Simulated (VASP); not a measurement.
Here is a VASP 6.6.1 calculation.

INCAR

```
SYSTEM = TaN
  ALGO = Normal
  DIPOL = 0.5 0.5 0.500
  EDIFF = 1E-6
  ENCUT = 520
  GGA = CA
  GGA_COMPAT = .FALSE.
  IDIPOL = 3
  ISIF = 2
  ISMEAR = 0
  LASPH = .TRUE.
  LCHARG = .TRUE.
  LDIPOL = .TRUE.
  LELF = .TRUE.
  LREAL = .FALSE.
  LVACPOTAV = .TRUE.
  LVHAR = .TRUE.
  LWAVE = .FALSE.
  NBANDS = 51
  NELM = 120
  NELMDL = -8
  PREC = Accurate
  SIGMA = 0.05
```

The input KPOINTS:

```
k-points
0
G
  12 12 1
  0 0 0
```

Contents of POSCAR:

```
TaN
1.0
    3.0688434303      0.0000000000      0.0000000000
    0.0000000000      3.0688434303      0.0000000000
    0.0000000000      0.0000000000     24.6800000000
Ta N
5 5
Direct
    0.0000000000      0.0000000000      0.3246716197
    0.5000000000      0.5000000000      0.4061139155
    0.0000000000      0.0000000000      0.5000000066
    0.5000000000      0.5000000000      0.5938860989
    0.0000000000      0.0000000000      0.6753283704
    0.5000000000      0.5000000000      0.3105257789
    0.0000000000      0.0000000000      0.4104838451
    0.5000000000      0.5000000000      0.5000000045
    0.0000000000      0.0000000000      0.5895161426
    0.5000000000      0.5000000000      0.6894742178
```

Potentials or basis: VASP PAW LDA potentials, release 64 (Ta_pv, N).

Command:

```sh
$ cat potpaw_LDA.64/Ta_pv/POTCAR potpaw_LDA.64/N/POTCAR > POTCAR
$ mpirun -np 1 vasp_std > vasp.out
```

Task: Estimate the largest force.

Result: 0.525 eV/Å.

Task: Estimate the band gap on the k mesh.

Result: Zero (bands 40 and 41 overlap by 2.57 eV).

Forces in eV/Å, atoms in the order of the input:
```
Ta   0.000  0.000  0.381
Ta   0.000  0.000  0.054
Ta   0.000  0.000  0.000
Ta   0.000  0.000 -0.054
Ta   0.000  0.000 -0.381
N    0.000  0.000  0.525
N    0.000  0.000 -0.157
N    0.000  0.000  0.000
N    0.000  0.000  0.157
N    0.000  0.000 -0.525
```

Caveat: spin-orbit coupling is left out, which moves the levels of the heavy elements.

The LDA single point behind this (10 atoms in its input) took 16 min of wall time on one MPI rank of virtual AMD Turin. The host was shared with other jobs.
